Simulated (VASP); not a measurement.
# CdSe (F-43m) in VASP: further runs

The runs below take CdSe through elastic constants, vibrations by perturbation theory, dielectric tensor, band structure, with b88 exchange, pbe correlation, revPBE+D3(BJ), LDA, PBE, r2SCAN.

All numbers are computed with VASP 6.6.1; they aren't measurements. Logs are shortened: lines on timing, memory, paths and dates and some standing lists are left out, and cuts for length are marked.

### 1 The cell of the first run

Symmetry: F-43m, No. 216, cubic system. Conventional cell: a = 6.141 Å, b = 6.141 Å, c = 6.141 Å, α = 90.00°, β = 90.00°, γ = 90.00°. Cd (site symmetry -43m) has 4 Se at 2.66 Å within 3.5 Å. Se (site symmetry -43m) has 4 Cd at 2.66 Å within 3.5 Å.

### 2 Elastic constants, b88 exchange, pbe correlation

INCAR reads:

```
SYSTEM = CdSe
  ALGO = Normal
  EDIFF = 1E-8
  ENCUT = 500
  GGA = LIBXC
  GGA_COMPAT = .False.
  IBRION = 6
  ISIF = 3
  ISMEAR = 0
  LASPH = .True.
  LCHARG = .True.
  LIBXC1 = GGA_X_B88
  LIBXC2 = GGA_C_PBE
  LREAL = .False.
  LWAVE = .False.
  NBANDS = 16
  NELM = 120
  NFREE = 2
  NSW = 1
  POTIM = 0.015
  PREC = Accurate
  SIGMA = 0.01
```

KPOINTS reads:

```
k-points
0
Gamma
  6 6 6
  0 0 0
```

POSCAR reads:

```
CdSe
1.0
    0.0000000000      3.0702712000      3.0702712000
    3.0702712000      0.0000000000      3.0702712000
    3.0702712000      3.0702712000      0.0000000000
Cd Se
1 1
Direct
    0.0000000000      0.0000000000      0.0000000000
    0.7500000000      0.7500000000      0.7500000000
```

Potentials or basis: VASP PAW PBE potentials, release 64 (Cd, Se).

Run with:

```sh
> cat potpaw_PBE.64/Cd/POTCAR potpaw_PBE.64/Se/POTCAR > POTCAR
> mpirun -np 1 vasp_std > vasp.out
```

OUTCAR:

```text
SYSTEM = CdSe
   EDIFF = 1E-8
   ENCUT = 500
   GGA = LIBXC
   IBRION = 6
   ISIF = 3
   ISMEAR = 0
   LASPH = .True.
   LREAL = .False.
   NELM = 120
   NFREE = 2
   NSW = 1
   POTIM = 0.015
   PREC = Accurate

 ion  position               nearest neighbor table
   1  0.000  0.000  0.000-   2 2.66   2 2.66   2 2.66   2 2.66
   2  0.750  0.750  0.750-   1 2.66   1 2.66   1 2.66   1 2.66

  LATTYP: Found a face centered cubic cell.
 ALAT       =     6.1405424000

  Lattice vectors:

 A1 = (   0.0000000000,   3.0702712000,   3.0702712000)
 A2 = (   3.0702712000,   0.0000000000,   3.0702712000)
 A3 = (   3.0702712000,   3.0702712000,   0.0000000000)

Analysis of symmetry for initial positions (statically):
=====================================================================
 Subroutine PRICEL returns:
 Original cell was already a primitive cell.

 Routine SETGRP: Setting up the symmetry group for a
 face centered cubic supercell.

 Subroutine GETGRP returns: Found 24 space group operations
 (whereof 24 operations were pure point group operations)
 out of a pool of 48 trial point group operations.

The static configuration has the point symmetry T_d .

Analysis of symmetry for dynamics (positions and initial velocities):
=====================================================================
 Subroutine PRICEL returns:
 Original cell was already a primitive cell.

 Routine SETGRP: Setting up the symmetry group for a
 face centered cubic supercell.

 Subroutine GETGRP returns: Found 24 space group operations
 (whereof 24 operations were pure point group operations)
 out of a pool of 48 trial point group operations.

The dynamic configuration has the point symmetry T_d .

 Subroutine INISYM returns: Found 24 space group operations
 (whereof 24 operations are pure point group operations),
 and found     1 'primitive' translations

----------------------------------------------------------------------------------------

                                     Primitive cell

  volume of cell :      57.8842

  direct lattice vectors                    reciprocal lattice vectors
     0.000000000  3.070271200  3.070271200    -0.162852063  0.162852063  0.162852063
     3.070271200  0.000000000  3.070271200     0.162852063 -0.162852063  0.162852063
     3.070271200  3.070271200  0.000000000     0.162852063  0.162852063 -0.162852063

  length of vectors
     4.342019171  4.342019171  4.342019171     0.282068048  0.282068048  0.282068048

  position of ions in fractional coordinates (direct lattice)
     0.000000000  0.000000000  0.000000000
     0.750000000  0.750000000  0.750000000

  ion indices of the primitive-cell ions
   primitive index   ion index
                 1           1
                 2           2

----------------------------------------------------------------------------------------

 KPOINTS: k-points

Automatic generation of k-mesh.
 Grid dimensions read from file:
 generate k-points for:    6    6    6
[... 95 lines left out ...]

 number of electron      18.0000008 magnetization

 Free energy of the ion-electron system (eV)
  ---------------------------------------------------
  ext. energy  EPLUGINS =         0.00000000
  ---------------------------------------------------
  free energy    TOTEN  =        -5.23253237 eV

  energy without entropy =       -5.23253237  energy(sigma->0) =       -5.23253237

------------------------ aborting loop because EDIFF is reached ----------------------------------------

  FORCE on cell =-STRESS in cart. coord.  units (eV):
  Direction    XX          YY          ZZ          XY          YZ          ZX
  --------------------------------------------------------------------------------------
  -------------------------------------------------------------------------------------
  Total        0.5331030      0.5331030      0.5331030     -0.0000000      0.0000000     -0.0000000
  in kB       14.7557565     14.7557565     14.7557565     -0.0000000      0.0000000     -0.0000000
  external PRESSURE =      14.7557565 kB  Pullay stress =       0.0000000 kB
[... 89 lines left out ...]
  FREE ENERGIE OF THE ION-ELECTRON SYSTEM (eV)
  ---------------------------------------------------
  free  energy   TOTEN  =        -5.2219709766 eV

  energy  without entropy=       -5.2219709766  energy(sigma->0) =       -5.22197098

[... ionic steps 4 to 14 ...]

--------------------------------------- Ionic step       15  -------------------------------------------

 number of electron      18.0000005 magnetization

------------------------ aborting loop because EDIFF is reached ----------------------------------------
[... 67 lines left out ...]
--------------------------------------- Ionic step       17  -------------------------------------------

 number of electron      18.0000008 magnetization

 Free energy of the ion-electron system (eV)
  ---------------------------------------------------
  ext. energy  EPLUGINS =         0.00000000
  ---------------------------------------------------
  free energy    TOTEN  =        -5.23201483 eV

  energy without entropy =       -5.23201483  energy(sigma->0) =       -5.23201483

 E-fermi :   0.7967     XC(G=0):  -8.7678

 val. band max:        0.6831603314   @ k =   0.0000   0.0000   0.0000
 cond. band min:       1.2258733227   @ k =   0.0000   0.0000   0.0000
 fundamental gap:      0.5427129913
 Fermi energy:         0.7967175118

 k-point     1 :       0.0000    0.0000    0.0000
  band No.  band energies     occupation
      1     -11.7665      2.00000
      2      -7.1898      2.00000
      3      -7.1818      2.00000
      4      -7.1740      2.00000
      5      -6.8390      2.00000
      6      -6.8390      2.00000
[... 433 lines left out ...]
      3      -7.0490      2.00000
      4      -6.8606      2.00000
      5      -6.8129      2.00000
      6      -6.5493      2.00000
[... 8 lines left out ...]
     15      12.4671      0.00000
     16      12.8542      0.00000

 [... further k-points ...]

------------------------ aborting loop because EDIFF is reached ----------------------------------------

  FORCE on cell =-STRESS in cart. coord.  units (eV):
  Direction    XX          YY          ZZ          XY          YZ          ZX
  --------------------------------------------------------------------------------------
  -------------------------------------------------------------------------------------
  Total        0.5335127      0.5352659      0.5352659      0.0000000     -0.0899535      0.0000000
  in kB       14.7670967     14.8156226     14.8156226      0.0000000     -2.4898233      0.0000000
  external PRESSURE =      14.7994473 kB  Pullay stress =       0.0000000 kB
[... 17 lines left out ...]
  FREE ENERGIE OF THE ION-ELECTRON SYSTEM (eV)
  ---------------------------------------------------
  free  energy   TOTEN  =        -5.2320148317 eV

  energy  without entropy=       -5.2320148317  energy(sigma->0) =       -5.23201483

 INTERNAL STRAIN TENSORS FROM STRAINED CELLS
 ============================================

 INTERNAL STRAIN TENSOR FOR ION    1 for displacements in x,y,z  (eV/Angst):
          X           Y           Z          XY          YZ          ZX
  --------------------------------------------------------------------------------
  x    -0.00000    -0.00000    -0.00000    -0.00000    -5.99948     0.00000
  y     0.00000    -0.00000    -0.00000     0.00000     0.00000    -5.99958
  z     0.00000    -0.00000     0.00000    -6.00010    -0.00000    -0.00000

 INTERNAL STRAIN TENSORS FROM DISPLACED ATOMS
 ============================================

 INTERNAL STRAIN TENSOR FOR ION    1 for displacements in x,y,z  (eV/Angst):
          X           Y           Z          XY          YZ          ZX
  --------------------------------------------------------------------------------
  x     0.00000     0.00000     0.00000     0.00000    -5.99808     0.00000
  y     0.00000     0.00000     0.00000     0.00000     0.00000    -5.99808
  z     0.00000     0.00000     0.00000    -5.99808     0.00000     0.00000

 INTERNAL STRAIN TENSOR FOR ION    2 for displacements in x,y,z  (eV/Angst):
          X           Y           Z          XY          YZ          ZX
  --------------------------------------------------------------------------------
  x     0.00000     0.00000     0.00000     0.00000     5.99805     0.00000
  y     0.00000     0.00000     0.00000     0.00000     0.00000     5.99805
  z     0.00000     0.00000     0.00000     5.99805     0.00000     0.00000

 Eigenvectors and eigenvalues of the dynamical matrix
 ----------------------------------------------------

   1 f  =    4.928108 THz    30.964217 2PiTHz  164.383994 cm-1    20.381009 meV
             X         Y         Z           dx          dy          dz
      0.000000  0.000000  0.000000    -0.000000   -0.643363   -0.000000
      4.605407  4.605407  4.605407     0.000000    0.765561   -0.000000
[... 21 lines left out ...]
   6 f/i=    0.006576 THz     0.041319 2PiTHz    0.219353 cm-1     0.027196 meV
             X         Y         Z           dx          dy          dz
      0.000000  0.000000  0.000000     0.625315   -0.226174   -0.379355
      4.605407  4.605407  4.605407     0.525503   -0.190073   -0.318802

--------------------------------------------------------------------------------------------------------

 ELASTIC MODULI CONTR FROM IONIC RELAXATION (kBar)
 Direction    XX          YY          ZZ          XY          YZ          ZX
 --------------------------------------------------------------------------------
 XX          -0.0000     -0.0000     -0.0000     -0.0000      0.0000     -0.0000
 YY          -0.0000     -0.0000     -0.0000     -0.0000     -0.0000      0.0000
 ZZ          -0.0000     -0.0000     -0.0000      0.0000     -0.0000     -0.0000
 XY          -0.0000     -0.0000      0.0000   -215.9573      0.0000      0.0000
 YZ           0.0000     -0.0000     -0.0000      0.0000   -215.9573      0.0000
 ZX          -0.0000      0.0000     -0.0000      0.0000      0.0000   -215.9573
 --------------------------------------------------------------------------------

 TOTAL ELASTIC MODULI (kBar)
 Direction    XX          YY          ZZ          XY          YZ          ZX
 --------------------------------------------------------------------------------
 XX         613.5006    448.0874    448.0874     -0.0000     -0.0000     -0.0000
 YY         448.0874    613.5006    448.0874     -0.0000     -0.0000      0.0000
 ZZ         448.0874    448.0874    613.5006      0.0000     -0.0000     -0.0000
 XY          -0.0000     -0.0000      0.0000    213.9686      0.0000      0.0000
 YZ          -0.0000     -0.0000     -0.0000      0.0000    213.9686      0.0000
 ZX          -0.0000      0.0000     -0.0000      0.0000      0.0000    213.9686
 --------------------------------------------------------------------------------
```

It took 5.4 min on 1 thread of Intel Xeon Platinum 8375C at 2.90GHz (Ice Lake), shared host; peak memory 0.25 GiB.

What came out:

| Item | Value |
| --- | --- |
| Elastic constants C11, C12, C44 | 63, 46, 21 GPa |
| Voigt bulk modulus | 52 GPa |
| Highest phonon frequency at Γ, LO-TO splitting left out | 164 cm⁻¹ |

Phonon frequencies in cm⁻¹ (negative: imaginary):
| q point | frequencies |
| --- | --- |
| (0.000, 0.000, 0.000) | 0 0 0 164 164 164 |

Elastic tensor in Voigt notation (GPa, in the Cartesian axes of the cell as first typed):
```
63 46 46  0  0  0
46 63 46  0  0  0
46 46 63  0  0  0
 0  0  0 21  0  0
 0  0  0  0 21  0
 0  0  0  0  0 21
```

Clamped-ion elastic tensor (GPa):
```
63 46 46  0  0  0
46 63 46  0  0  0
46 46 63  0  0  0
 0  0  0 43  0  0
 0  0  0  0 43  0
 0  0  0  0  0 43
```

Pressure term: the cell is under a pressure of 1.5 GPa, the mean of the first three numbers on the first "in kB" line of OUTCAR. By the convention of its IBRION = 6 tables, VASP leaves the pressure out of the nine constants of the upper-left block (C11, C12, …, C33). The slopes of stress against strain, which give the moduli and decide stability, include it. So 1.5 GPa was added to those nine, and the others, such as C44, are unchanged. That makes C11 63 GPa in place of 61, and the Voigt bulk modulus 52 GPa in place of 50. The table in the OUTCAR excerpt is as VASP printed it.

Caveat: the cell is under stress, which shifts elastic constants; the PAW data sets were made with another functional, which shifts forces and pressure a little.

### 3 Elastic constants, revPBE+D3(BJ)

INCAR reads:

```
ALGO = Normal ; EDIFF = 1E-8
ENCUT = 500 ; GGA = RE
GGA_COMPAT = F ; IBRION = 6
ISIF = 3 ; ISMEAR = 0
IVDW = 12 ; LASPH = T
LCHARG = F ; LREAL = F
LWAVE = F ; NELM = 120
NFREE = 2 ; NSW = 1
POTIM = 0.015 ; PREC = Accurate
SIGMA = 0.01
```

KPOINTS reads:

```
k-points
0
Gamma
  6 6 6
```

POSCAR is that of step 2.

Potentials or basis: VASP PAW PBE potentials, release 64 (Cd, Se).

Run with:

```sh
> cat potpaw_PBE.64/Cd/POTCAR potpaw_PBE.64/Se/POTCAR > POTCAR
> mpirun -np 1 vasp_std > vasp.out
```

OUTCAR:

```text
EDIFF = 1E-8
   ENCUT = 500
   GGA = RE
   IBRION = 6
   ISIF = 3
   ISMEAR = 0
   IVDW = 12
   LASPH = T
   LREAL = F
   NELM = 120
   NFREE = 2
   NSW = 1
   POTIM = 0.015
   PREC = Accurate
 IVDW          = 12

 ion  position               nearest neighbor table
   1  0.000  0.000  0.000-   2 2.66   2 2.66   2 2.66   2 2.66
   2  0.750  0.750  0.750-   1 2.66   1 2.66   1 2.66   1 2.66

  LATTYP: Found a face centered cubic cell.
 ALAT       =     6.1405424000

  Lattice vectors:

 A1 = (   0.0000000000,   3.0702712000,   3.0702712000)
 A2 = (   3.0702712000,   0.0000000000,   3.0702712000)
 A3 = (   3.0702712000,   3.0702712000,   0.0000000000)

Analysis of symmetry for initial positions (statically):
=====================================================================
 Subroutine PRICEL returns:
 Original cell was already a primitive cell.

 Routine SETGRP: Setting up the symmetry group for a
 face centered cubic supercell.

 Subroutine GETGRP returns: Found 24 space group operations
 (whereof 24 operations were pure point group operations)
 out of a pool of 48 trial point group operations.

The static configuration has the point symmetry T_d .

Analysis of symmetry for dynamics (positions and initial velocities):
=====================================================================
 Subroutine PRICEL returns:
[... 750 lines left out ...]
     13       8.1112      0.00000

 [... further k-points ...]

------------------------ aborting loop because EDIFF is reached ----------------------------------------

 Edisp (eV)   -1.18217

 E8    (eV) :    -0.8195
[... 25 lines left out ...]
  FREE ENERGIE OF THE ION-ELECTRON SYSTEM (eV)
  ---------------------------------------------------
  free  energy   TOTEN  =        -6.0925367103 eV

  energy  without entropy=       -6.0925367103  energy(sigma->0) =       -6.09253671

 INTERNAL STRAIN TENSORS FROM STRAINED CELLS
 ============================================

 INTERNAL STRAIN TENSOR FOR ION    1 for displacements in x,y,z  (eV/Angst):
          X           Y           Z          XY          YZ          ZX
  --------------------------------------------------------------------------------
  x     0.00000    -0.00000    -0.00000     0.00000    -6.42151    -0.00000
  y     0.00000    -0.00000    -0.00000     0.00000     0.00000    -6.42152
  z     0.00000    -0.00000    -0.00000    -6.42186    -0.00000     0.00000

 INTERNAL STRAIN TENSORS FROM DISPLACED ATOMS
 ============================================

 INTERNAL STRAIN TENSOR FOR ION    1 for displacements in x,y,z  (eV/Angst):
          X           Y           Z          XY          YZ          ZX
  --------------------------------------------------------------------------------
  x    -0.00000     0.00000     0.00000     0.00000    -6.41879     0.00000
  y     0.00000    -0.00000     0.00000     0.00000     0.00000    -6.41879
  z     0.00000     0.00000    -0.00000    -6.41879     0.00000     0.00000

 INTERNAL STRAIN TENSOR FOR ION    2 for displacements in x,y,z  (eV/Angst):
          X           Y           Z          XY          YZ          ZX
  --------------------------------------------------------------------------------
  x     0.00000     0.00000     0.00000     0.00000     6.42041     0.00000
  y     0.00000     0.00000     0.00000     0.00000     0.00000     6.42041
  z     0.00000     0.00000     0.00000     6.42041     0.00000     0.00000

 Eigenvectors and eigenvalues of the dynamical matrix
 ----------------------------------------------------

   1 f  =    4.948328 THz    31.091261 2PiTHz  165.058452 cm-1    20.464631 meV
             X         Y         Z           dx          dy          dz
      0.000000  0.000000  0.000000     0.000000    0.643242    0.000000
      4.605407  4.605407  4.605407     0.000000   -0.765663    0.000000
[... 21 lines left out ...]
   6 f/i=    0.005820 THz     0.036567 2PiTHz    0.194127 cm-1     0.024069 meV
             X         Y         Z           dx          dy          dz
      0.000000  0.000000  0.000000     0.000000    0.000000    0.765663
      4.605407  4.605407  4.605407     0.000000    0.000000    0.643242

--------------------------------------------------------------------------------------------------------

 ELASTIC MODULI CONTR FROM IONIC RELAXATION (kBar)
 Direction    XX          YY          ZZ          XY          YZ          ZX
 --------------------------------------------------------------------------------
 XX          -0.0000     -0.0000     -0.0000     -0.0000     -0.0000     -0.0000
 YY          -0.0000     -0.0000     -0.0000     -0.0000     -0.0000     -0.0000
 ZZ          -0.0000     -0.0000     -0.0000     -0.0000     -0.0000     -0.0000
 XY          -0.0000     -0.0000     -0.0000   -245.3741      0.0000      0.0000
 YZ          -0.0000     -0.0000     -0.0000      0.0000   -245.3741      0.0000
 ZX          -0.0000     -0.0000     -0.0000      0.0000      0.0000   -245.3741
 --------------------------------------------------------------------------------

 TOTAL ELASTIC MODULI (kBar)
 Direction    XX          YY          ZZ          XY          YZ          ZX
 --------------------------------------------------------------------------------
 XX         570.3766    426.5816    426.5816      0.0000     -0.0000      0.0000
 YY         426.5816    570.3766    426.5816     -0.0000     -0.0000     -0.0000
 ZZ         426.5816    426.5816    570.3766     -0.0000     -0.0000      0.0000
 XY           0.0000     -0.0000     -0.0000    198.2290      0.0000      0.0000
 YZ          -0.0000     -0.0000     -0.0000      0.0000    198.2290      0.0000
 ZX           0.0000     -0.0000      0.0000      0.0000      0.0000    198.2290
 --------------------------------------------------------------------------------
```

stdout:

```text
POSCAR found type information on POSCAR CdSe
 POSCAR found :  2 types and       2 ions
 scaLAPACK will be used
 -----------------------------------------------------------------------------
|                                                                             |
|                                                                             |
|     You enforced a specific xc type in the INCAR file but a different       |
|     I HOPE YOU KNOW WHAT YOU ARE DOING!                                     |
|                                                                             |
[... 33 lines left out ...]
 Finite differences progress:
 bond charge predicted
 Finite differences progress:
 bond charge predicted
 Finite differences progress:
 bond charge predicted
 Finite differences progress:
 bond charge predicted
 Finite differences progress:
 bond charge predicted
 Finite differences progress:
```

Run time: 4.2 min. Hardware: 1 thread of AMD EPYC 9R45 (Zen 5), shared host; peak memory 0.22 GiB.

What came out:

```
Elastic constants C11, C12, C44                         : 56, 42, 20 GPa
Voigt bulk modulus                                      : 47 GPa
Highest phonon frequency at Γ, LO-TO splitting left out : 165 cm⁻¹
Dispersion energy per atom                              : -0.591 eV
```

Phonon frequencies in cm⁻¹ (negative: imaginary):
```tsv
q point	frequencies
(0.000, 0.000, 0.000)	0 0 0 165 165 165
```

Elastic tensor in Voigt notation (GPa, in the Cartesian axes of the cell as first typed):
```
56 42 42  0  0  0
42 56 42  0  0  0
42 42 56  0  0  0
 0  0  0 20  0  0
 0  0  0  0 20  0
 0  0  0  0  0 20
```

Clamped-ion elastic tensor (GPa):
```
56 42 42  0  0  0
42 56 42  0  0  0
42 42 56  0  0  0
 0  0  0 44  0  0
 0  0  0  0 44  0
 0  0  0  0  0 44
```

Pressure term: here the cell is under a tension of 0.94 GPa (a pressure of −0.94 GPa), so 0.94 GPa was taken from the nine constants of the upper-left block (C11, C12, …, C33). That makes C11 56 GPa in place of 57. The table in the OUTCAR excerpt is as VASP printed it.

Caveat: three body term missing; the PAW data sets were made with another functional, which shifts forces and pressure a little.

[end of part 1 of 2]
